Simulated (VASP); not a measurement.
# FeCuSO (P4/nmm) in VASP: single point with r2SCAN

Aim: the single point of FeCuSO with r2SCAN.

Everything below comes from runs of VASP 6.6.1. Logs are shortened: lines on timing, memory, paths and dates and some standing lists are left out, and cuts for length are marked.

## (1) The cell of the first run

Symmetry: P4/nmm, No. 129, tetragonal system. The conventional cell has a = 3.876 Å, b = 3.876 Å, c = 8.767 Å, α = 90.00°, β = 90.00°, γ = 90.00°. Within 3.1 Å of Cu (site symmetry -4m2) lie 4 S at 2.37 Å and 4 Cu at 2.74 Å. S (site symmetry 4mm) has 4 Cu at 2.37 Å within 3.1 Å. Fe (site symmetry -4m2) has 4 O at 2.04 Å and 4 Fe at 2.74 Å within 2.8 Å. Within 2.7 Å of O (site symmetry 4mm) lie 4 Fe at 2.04 Å.

## (2) Single point, r2SCAN

Input file POSCAR:

```
FeCuSO
1.0
    3.8760540000      0.0000000000      0.0000000000
    0.0000000000      3.8760540000      0.0000000000
    0.0000000000      0.0000000000      8.7674940000
Cu S Fe O
2 2 2 2
Direct
    0.7500000000      0.2500000000      0.5000000000
    0.2500000000      0.7500000000      0.5000000000
    0.2500000000      0.2500000000      0.3442000000
    0.7500000000      0.7500000000      0.6558000000
    0.2500000000      0.7500000000      0.0000000000
    0.7500000000      0.2500000000      0.0000000000
    0.2500000000      0.2500000000      0.9256000000
    0.7500000000      0.7500000000      0.0744000000
```

Input file INCAR.step1:

```
  PREC = Accurate
  ENCUT = 520
  ISMEAR = -1
  SIGMA = 0.0427
  LREAL = False
  LASPH = True
  NELM = 60
  NBANDS = 41
  GGA = PE
  ALGO = Normal
  EDIFF = 1E-4
  LWAVE = True
  LCHARG = False
```

Input file INCAR.step2:

```
  PREC = Accurate
  ENCUT = 520
  EDIFF = 1E-6
  ISMEAR = -1
  SIGMA = 0.0427
  LREAL = False
  LASPH = True
  NELM = 60
  ALGO = Normal
  ISIF = 2
  LWAVE = False
  LCHARG = False
  METAGGA = R2SCAN
  LMIXTAU = True
  NBANDS = 41
  ISTART = 1
```

Input file KPOINTS:

```
Automatic mesh
0
Gamma
  9 9 4
```

Potentials or basis: VASP PAW PBE potentials, release 64 (Cu, S, Fe, O).

Command:

```
cat potpaw_PBE.64/Cu/POTCAR potpaw_PBE.64/S/POTCAR potpaw_PBE.64/Fe/POTCAR potpaw_PBE.64/O/POTCAR > POTCAR
cp INCAR.step1 INCAR
mpirun -np 1 vasp_std > vasp.out
cp INCAR.step2 INCAR
mpirun -np 1 vasp_std > vasp.out
```

OUTCAR:

```text
PREC = Accurate
   ENCUT = 520
   EDIFF = 1E-6
   ISMEAR = -1
   LREAL = False
   LASPH = True
   NELM = 60
   ISIF = 2
   METAGGA = R2SCAN
   ISTART = 1

 ion  position               nearest neighbor table
   1  0.750  0.250  0.500-   3 2.37   4 2.37   4 2.37   3 2.37   2 2.74   2 2.74   2 2.74   2 2.74

   2  0.250  0.750  0.500-   3 2.37   4 2.37   3 2.37   4 2.37   1 2.74   1 2.74   1 2.74   1 2.74

   3  0.250  0.250  0.344-   1 2.37   2 2.37   2 2.37   1 2.37
   4  0.750  0.750  0.656-   1 2.37   2 2.37   1 2.37   2 2.37
   5  0.250  0.750  0.000-   7 2.04   8 2.04   7 2.04   8 2.04   6 2.74   6 2.74   6 2.74   6 2.74

   6  0.750  0.250  0.000-   7 2.04   8 2.04   8 2.04   7 2.04   5 2.74   5 2.74   5 2.74   5 2.74

   7  0.250  0.250  0.926-   5 2.04   6 2.04   5 2.04   6 2.04
   8  0.750  0.750  0.074-   5 2.04   6 2.04   6 2.04   5 2.04

  LATTYP: Found a simple tetragonal cell.
 ALAT       =     3.8760540000
 C/A-ratio  =     2.2619638426

  Lattice vectors:

 A1 = (   3.8760540000,   0.0000000000,   0.0000000000)
 A2 = (   0.0000000000,   3.8760540000,   0.0000000000)
 A3 = (   0.0000000000,   0.0000000000,   8.7674940000)

Analysis of symmetry for initial positions (statically):
=====================================================================
 Subroutine PRICEL returns:
 Original cell was already a primitive cell.

 Routine SETGRP: Setting up the symmetry group for a
 simple tetragonal supercell.

 Subroutine GETGRP returns: Found 16 space group operations
 (whereof  4 operations were pure point group operations)
 out of a pool of 16 trial point group operations.

The static configuration has the point symmetry C_2h.
 The point group associated with its full space group is D_4h.

Analysis of symmetry for dynamics (positions and initial velocities):
=====================================================================
 Subroutine PRICEL returns:
 Original cell was already a primitive cell.

 Routine SETGRP: Setting up the symmetry group for a
 simple tetragonal supercell.

 Subroutine GETGRP returns: Found 16 space group operations
 (whereof  4 operations were pure point group operations)
 out of a pool of 16 trial point group operations.

The dynamic configuration has the point symmetry C_2h.
 The point group associated with its full space group is D_4h.

 Subroutine INISYM returns: Found 16 space group operations
 (whereof  4 operations are pure point group operations),
 and found     1 'primitive' translations

----------------------------------------------------------------------------------------

                                     Primitive cell

  volume of cell :     131.7210

  direct lattice vectors                    reciprocal lattice vectors
     3.876054000  0.000000000  0.000000000     0.257994342  0.000000000  0.000000000
     0.000000000  3.876054000  0.000000000     0.000000000  0.257994342  0.000000000
     0.000000000  0.000000000  8.767494000     0.000000000  0.000000000  0.114057677

  length of vectors
     3.876054000  3.876054000  8.767494000     0.257994342  0.257994342  0.114057677

  position of ions in fractional coordinates (direct lattice)
     0.750000000  0.250000000  0.500000000
     0.250000000  0.750000000  0.500000000
     0.250000000  0.250000000  0.344200000
     0.750000000  0.750000000  0.655800000
     0.250000000  0.750000000  0.000000000
     0.750000000  0.250000000  0.000000000
     0.250000000  0.250000000  0.925600000
     0.750000000  0.750000000  0.074400000

  ion indices of the primitive-cell ions
   primitive index   ion index
                 1           1
                 2           2
                 3           3
                 4           4
                 5           5
                 6           6
                 7           7
                 8           8

----------------------------------------------------------------------------------------

 KPOINTS: Automatic mesh

Automatic generation of k-mesh.
 Grid dimensions read from file:
 generate k-points for:    9    9    4

 Generating k-lattice:

  Cartesian coordinates                     Fractional coordinates (reciprocal lattice)
     0.028666038  0.000000000  0.000000000     0.111111111  0.000000000  0.000000000
     0.000000000  0.028666038  0.000000000     0.000000000  0.111111111  0.000000000
     0.000000000  0.000000000  0.028514419     0.000000000  0.000000000  0.250000000

  Length of vectors
     0.028666038  0.028666038  0.028514419

  Shift w.r.t. Gamma in fractional coordinates (k-lattice)
     0.000000000  0.000000000  0.000000000

 Subroutine IBZKPT returns following result:
 ===========================================

 Found     45 irreducible k-points:

 Following reciprocal coordinates:
            Coordinates               Weight
  0.000000  0.000000  0.000000      1.000000
  0.111111  0.000000  0.000000      4.000000
  0.222222  0.000000  0.000000      4.000000
  0.333333  0.000000  0.000000      4.000000
  0.444444  0.000000  0.000000      4.000000
  0.111111  0.111111  0.000000      4.000000
[... 16 lines left out ...]
  0.333333  0.111111  0.250000     16.000000
  0.444444  0.111111  0.250000     16.000000
 [... further k-points ...]
   k-points           NKPTS =     45   k-points in BZ     NKDIM =     45   number of bands    NBANDS=     41
   number of dos      NEDOS =    301   number of ions     NIONS =      8
   total plane-waves  NPLWV =  63000
   dimension x,y,z NGX =    30 NGY =   30 NGZ =   70
   dimension x,y,z NGXF=    60 NGYF=   60 NGZF=  140
   ions per type =               2   2   2   2
   NGX,Y,Z   is equivalent  to a cutoff of  12.87, 12.87, 13.27 a.u.
   NGXF,Y,Z  is equivalent  to a cutoff of  25.73, 25.73, 26.55 a.u.
 SYSTEM =  unknown system
   PREC   = accura    normal or accurate (medium, high low for compatibility)
   ISTART =      1    job   : 0-new  1-cont  2-samecut
   ICHARG =      0    charge: 1-file 2-atom 10-const
   ISPIN  =      1    spin polarized calculation?
   LNONCOLLINEAR =      F non collinear calculations
   LSORBIT =      F    spin-orbit coupling
   LASPH  =      T    aspherical Exc in radial PAW
   ENCUT  =  520.0 eV  38.22 Ry    6.18 a.u.   7.21  7.21 16.30*2*pi/ulx,y,z
   NELM   =     60;   NELMIN=  2; NELMDL=  0     # of ELM steps
   EDIFF  = 0.1E-05   stopping-criterion for ELM
   LREAL  =      F    real-space projection
   EDIFFG = 0.1E-04   stopping-criterion for IOM
   NSW    =      0    number of steps for IOM
   IBRION =     -1    ionic relax: 0-MD 1-quasi-New 2-CG
   NFREE  =      0    steps in history (QN), initial steepest desc. (CG)
   ISIF   =      2    stress and relaxation
   ISYM   =      2    0-nonsym 1-usesym 2-fastsym
   POTIM  = 0.5000    time-step for ionic-motion
   TEBEG  =    0.0;   TEEND  =   0.0 temperature during run
   PSTRESS=    0.0 pullay stress
   NELECT =      62.0000    total number of electrons
   NUPDOWN=      -1.0000    fix difference up-down
   EMIN   =  10.00;   EMAX   =-10.00  energy-range for DOS
   EFERMI =   0.00;   METHOD = LEGACY
   ISMEAR =    -1;   SIGMA  =   0.04  broadening in eV -4-tet -1-fermi 0-gaus
   EFERMI_NEDOS =   21; number of points for ismear=-14 and -15
   IALGO  =     38    algorithm
   IMIX   =      4    mixing-type and parameters
     AMIX     =   0.40;   BMIX     =  1.00
     AMIX_MAG =   1.60;   BMIX_MAG =  1.00
  volume/ion in A,a.u.               =      16.47       111.11
  Fermi-wavevector in a.u.,A,eV,Ry     =   1.273465  2.406500 22.064747  1.621713
  Thomas-Fermi vector in A             =   2.406287
   LORBIT       =      0    0 simple, 1 ext, 2 COOP (PROOUT), +10 PAW based schemes
   METAGGA = R2SCAN    functional components
   LHFCALC =     F    Hartree Fock is set to
   AEXX    =    0.0000 exact exchange contribution
   IVDW    =     0    specifies the selected vdW correction
   LEPSILON=     F    determine dielectric tensor
   LRPA    =     F    only Hartree local field effects (RPA)
 non-spin polarized calculation
  energy-cutoff  :      520.00
  volume of cell :      131.72
 maximum number of plane-waves:      3566
 NGX is ok and might be reduce to    30
   NGX = 15   NGY = 15   NGZ = 33

 number of electron      61.9999990 magnetization

 Free energy of the ion-electron system (eV)
  ---------------------------------------------------
  ext. energy  EPLUGINS =         0.00000000
  ---------------------------------------------------
  free energy    TOTEN  =       -78.28996468 eV

  energy without entropy =      -78.20637428  energy(sigma->0) =      -78.24816948

 E-fermi :   2.8375     XC(G=0): -10.4739

 val. band max:        2.8356303047   @ k =   0.3333   0.1111   0.0000
 cond. band min:       2.8389320773   @ k =   0.3333   0.3333   0.5000
 fundamental gap:      0.0033017726
 Fermi energy:         2.8375351294

 k-point     1 :       0.0000    0.0000    0.0000
  band No.  band energies     occupation
      1     -17.6815      2.00000
      2     -17.1166      2.00000
      3     -10.8948      2.00000
      4     -10.0392      2.00000
      5      -2.6631      2.00000
      6      -2.6631      2.00000
[... 33 lines left out ...]
     40       8.0489      0.00000
     41       9.5243      0.00000

 k-point     2 :       0.1111    0.0000    0.0000
  band No.  band energies     occupation
      1     -17.6496      2.00000
      2     -17.1171      2.00000
      3     -10.8414      2.00000
      4     -10.0301      2.00000
      5      -2.7462      2.00000
      6      -2.6667      2.00000
[... 33 lines left out ...]
     40       8.1805      0.00000
     41       9.2457      0.00000

 k-point     3 :       0.2222    0.0000    0.0000
  band No.  band energies     occupation
      1     -17.5619      2.00000
      2     -17.1242      2.00000
      3     -10.6932      2.00000
      4     -10.0160      2.00000
      5      -2.9403      2.00000
      6      -2.8416      2.00000
[... 875 lines left out ...]
      2     -17.1442      2.00000
      3     -10.4440      2.00000
      4     -10.0092      2.00000
      5      -3.2887      2.00000
      6      -3.2637      2.00000
[... 33 lines left out ...]
     40       9.0863      0.00000
     41      10.1722      0.00000

 k-point    24 :       0.4444    0.1111    0.2500
  band No.  band energies     occupation
      1     -17.2968      2.00000
      2     -17.2018      2.00000
      3     -10.2385      2.00000
      4     -10.0844      2.00000
      5      -3.4286      2.00000
      6      -3.4182      2.00000
[... 33 lines left out ...]
     40       9.4056      0.00000
     41       9.5828      0.00000

 [... further k-points ...]

------------------------ aborting loop because EDIFF is reached ----------------------------------------

  FORCE on cell =-STRESS in cart. coord.  units (eV):
  Direction    XX          YY          ZZ          XY          YZ          ZX
  --------------------------------------------------------------------------------------
  -------------------------------------------------------------------------------------
  Total      -16.1905615    -16.1905615     -7.2871891     -0.0000000     -0.0000000      0.0000000
  in kB     -196.9324926   -196.9324926    -88.6370934     -0.0000000     -0.0000000      0.0000000
  external PRESSURE =    -160.8340262 kB  Pullay stress =       0.0000000 kB

 VOLUME and BASIS-vectors are now :
 -----------------------------------------------------------------------------
  energy-cutoff  :      520.00
  volume of cell :      131.72
      direct lattice vectors                 reciprocal lattice vectors
     3.876054000  0.000000000  0.000000000     0.257994342  0.000000000  0.000000000
     0.000000000  3.876054000  0.000000000     0.000000000  0.257994342  0.000000000
     0.000000000  0.000000000  8.767494000     0.000000000  0.000000000  0.114057677

 POSITION                                       TOTAL-FORCE (eV/Angst)
 -----------------------------------------------------------------------------------
      2.90704      0.96901      4.38375        -0.000000      0.000000      0.000000
      0.96901      2.90704      4.38375         0.000000      0.000000      0.000000
      0.96901      0.96901      3.01777         0.000000     -0.000000      0.651784
      2.90704      2.90704      5.74972        -0.000000     -0.000000     -0.651784
      0.96901      2.90704      0.00000        -0.000000     -0.000000     -0.000000
      2.90704      0.96901      0.00000        -0.000000      0.000000     -0.000000
      0.96901      0.96901      8.11519        -0.000000      0.000000      1.553242
      2.90704      2.90704      0.65230         0.000000     -0.000000     -1.553242
 -----------------------------------------------------------------------------------
    total drift:                                0.000000     -0.000000      0.000000

  FREE ENERGIE OF THE ION-ELECTRON SYSTEM (eV)
  ---------------------------------------------------
  free  energy   TOTEN  =       -78.2899646752 eV

  energy  without entropy=      -78.2063742784  energy(sigma->0) =      -78.24816948
```

It took 25 min on 1 thread of Intel Xeon Platinum 8259CL at 2.50GHz (Skylake/Cascade Lake), shared host; peak memory 0.41 GiB.

Results:

| Quantity | Value |
| --- | --- |
| Free energy | -78.2900 eV |
| Pressure | -16.1 GPa |
| Largest force | 1.553 eV/Å |
| Band gap on the k mesh | zero (bands 31 and 32 overlap by 0.72 eV) |

Forces in eV/Å, atoms in the order of the input:
```
Cu   0.000  0.000  0.000
Cu   0.000  0.000  0.000
S    0.000  0.000  0.652
S    0.000  0.000 -0.652
Fe   0.000  0.000  0.000
Fe   0.000  0.000  0.000
O    0.000  0.000  1.553
O    0.000  0.000 -1.553
```

Levels at points of the mesh, in eV from the Fermi level:
```tsv
k point	band 26	band 27	band 28	band 29	band 30	band 31	band 32	band 33	band 34	band 35
(0.00, 0.00, 0.00)	-0.19	-0.03	-0.01	0.05	0.05	0.18	0.39	0.39	0.65	0.65
(0.00, 0.00, 0.50)	-0.20	-0.19	-0.03	0.01	0.01	0.48	0.48	0.60	0.60	0.61
```

Caveat: the stress differs along the axes, from -20 to -9 GPa; the PAW data sets were made with another functional, which shifts forces and pressure a little; the run has no spin polarisation; semilocal functionals often make such compounds metallic where correlation or magnetic order opens a gap, which also shifts bond lengths. Spin polarisation is off, so any magnetic state and its effect on volume and gap are missing.
